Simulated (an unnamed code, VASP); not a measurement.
# Al3C2 in VASP and in the unnamed code

```
Al C
1.0
     4.46978    0.00000    0.00000
    -2.23489    3.87094    0.00000
     0.00000    0.00000    4.89200
Al C
3 2
Cartesian
  2.2349 0.0000 2.4460
  -1.1174 1.9355 2.4460
  1.1174 1.9355 2.4460
  0.0000 2.5806 3.3760
  2.2349 1.2903 1.5160
```

Alike in both runs: task relaxation of cell and atoms; functional PBE; k mesh 6 × 6 × 4; occupations gaussian, width 0.1 eV; no spin polarisation.

```csv
,VASP,unnamed code
version,VASP 6.6.1,unnamed code
potentials or method,"VASP PAW PBE potentials, release 64 (Al, C), cutoff 600 eV","scalar-relativistic, plane waves, PAW"
valence electrons in the cell,17,17
```

|  | VASP | unnamed code | unnamed code less VASP |
| --- | --- | --- | --- |
| gap on the k mesh at the Fermi level, each at its own relaxed structure (eV) | none | none | - |
| relaxed volume (Å³/atom) | 14.18 | 14.20 | +0.012 |
| relaxed length of the cell vector where the two differ most in proportion (Å) | 5.331 | 5.334 | +0.0032 |

A gap of «none» marks a metal or a gap that the smearing closes.

Noted on VASP's run: the volume moved by over 15 %.

How long it took:

- unnamed code: 47 s of wall time on 1 thread of an Intel Xeon at 2.7 GHz, started by `dft run input.yaml --threads 1 --pin off --max-ram 2560MiB --backend cpu --events-out ev --progress --plain --runs-dir out`.

Each run was timed once on a host shared with other jobs, which can slow it. The unnamed code's time covers its whole relaxation, of 21 steps. The unnamed code was a development build.
